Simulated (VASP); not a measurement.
Here is a VASP 6.6.1 calculation.

The input INCAR:

```
SYSTEM = W
PREC = Accurate
ENCUT = 400
EDIFF = 1E-8
ISMEAR = -1
SIGMA = 0.05
LREAL = .False.
LASPH = .True.
NELM = 120
ALGO = Normal
ISIF = 2
LWAVE = .False.
LCHARG = .False.
LEFG = .True.
NBANDS = 13
GGA_COMPAT = .False.
```

The input KPOINTS:

```
Automatic mesh
0
Gamma
  14 14 14
  0 0 0
```

The input POSCAR:

```
W
1.0
    0.0000000000      2.0300000000      1.9691000000
    2.0300000000      0.0000000000      1.9691000000
    2.0300000000      2.0300000000      0.0000000000
W
1
Direct
    0.0000000000      0.0000000000      0.0000000000
```

Potentials or basis: VASP PAW LDA potentials, release 64 (W_sv).

Run with:

```bash
$ cat potpaw_LDA.64/W_sv/POTCAR > POTCAR
$ mpirun -np 1 vasp_std > vasp.out
```

(1) Estimate the pressure.

(2) Estimate the band gap on the k mesh.

Answers

(1) -8.5 GPa.

(2) zero (bands 7 and 8 overlap by 4.21 eV).

Caveat: the cell differs from its parent crystal (zz strain of -3 %); the stress differs along the axes, from -15 to -5 GPa; without QUAD_EFG the Cq values of the log hold for a quadrupole moment of 1 mb, not for the nuclei; spin-orbit coupling is left out, which moves the levels of the heavy elements.

Time and hardware: the VASP run behind this needed 31 s on one MPI rank of Intel Xeon (Emerald Rapids). The host was shared with other jobs.
